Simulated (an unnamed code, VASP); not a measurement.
**SnBi2O5 in VASP and in the unnamed code**

File INCAR:

```
SYSTEM = SnBi2O5
  PREC = Accurate
  ENCUT = 1340
  EDIFF = 1E-6
  ISMEAR = 0
  SIGMA = 0.1
  LREAL = .FALSE.
  LASPH = .TRUE.
  NELM = 120
  ALGO = Normal
  ISIF = 2
  LWAVE = .FALSE.
  LCHARG = .TRUE.
  GGA = PE
  LELF = .TRUE.
  LVHAR = .TRUE.
  NBANDS = 47
  GGA_COMPAT = .FALSE.
```

File KPOINTS:

```
regular mesh
0
G
  4 4 2
  0 0 0
```

File POSCAR:

```
SnBi2O5
1.0
    0.0000000000      2.9281154000      4.4457614860
    0.0000000000      2.9281154000     -4.4457614860
   -9.0917477913      0.0000000000      0.0000000000
Sn Bi O
1 2 5
Direct
    0.3473460223      0.6526539777      0.0000000000
    0.6897905257      0.3102094743      0.7874483836
    0.6897905257      0.3102094743      0.2125516164
    0.5685724411      0.9018364140      0.8363315607
    0.0981635860      0.4314275589      0.1636684393
    0.0981635860      0.4314275589      0.8363315607
    0.5685724411      0.9018364140      0.1636684393
    0.5796951320      0.4203048680      0.0000000000
```

Input for the unnamed code:

```yaml
crystal:
  lattice:
    - [0.0, 2.9281154, 4.445761486]
    - [0.0, 2.9281154, -4.445761486]
    - [-9.0917477913, 0.0, 0.0]
  atoms:
    - { symbol: Sn, position: [0.3473460223, 0.6526539777, 0.0] }
    - { symbol: Bi, position: [0.6897905257, 0.3102094743, 0.7874483836] }
    - { symbol: Bi, position: [0.6897905257, 0.3102094743, 0.2125516164] }
    - { symbol: O, position: [0.5685724411, 0.901836414, 0.8363315607] }
    - { symbol: O, position: [0.098163586, 0.4314275589, 0.1636684393] }
    - { symbol: O, position: [0.098163586, 0.4314275589, 0.8363315607] }
    - { symbol: O, position: [0.5685724411, 0.901836414, 0.1636684393] }
    - { symbol: O, position: [0.579695132, 0.420304868, 0.0] }
basis:
  ecutwfc: 420
kpoints:
  mp_grid: { grid: [4, 4, 2] }
hamiltonian:
  xc: pbe
scf:
  occupations: { method: gaussian, width: 0.1 }
  lower_state_search: "off"
output:
  forces: true
  stress: true
  eigenvalues: true
```

Alike in both runs: task single point; functional PBE; k mesh 4 × 4 × 2; occupations gaussian, width 0.1 eV; no spin polarisation.

|  | VASP | unnamed code |
| --- | --- | --- |
| version | VASP 6.6.1 | unnamed code |
| potentials or method | VASP PAW PBE potentials, release 64 (Sn_d, Bi_d, O_h) | scalar-relativistic, plane waves, PAW |
| plane-wave cutoff (eV) | 1340 | 420 |
| valence electrons in the cell | 74 | 74 |

|  | VASP | unnamed code | unnamed code less VASP |
| --- | --- | --- | --- |
| gap on the k mesh at the Fermi level (eV) | 2.08 | 2.09 | +0.007 |
| least direct gap on the mesh (eV) | 2.08 | 2.09 | +0.007 |
| pressure (GPa) | 0.1 | 0.0 | -0.11 |
| traceless stress, the component that is largest in VASP (GPa) | -0.05 | -0.01 | +0.040 |
| rms of the force components (eV/Å) | 0.023 | 0.001 | -0.0217 |

Atom by atom the forces differ by 0.024 eV/Å (rms over components).

Neither program's run includes spin-orbit coupling.

Cost of the runs:

- unnamed code: 11 s of wall time on 1 thread of an Arm Neoverse V2, started by `dft run input.yaml --threads 1 --pin off --max-ram 2560MiB --backend cpu --events-out ev --progress --plain --runs-dir out`.

Each run was timed once on a host shared with other jobs, which can slow it. A run may also have computed things that aren't shown. The unnamed code was a development build.
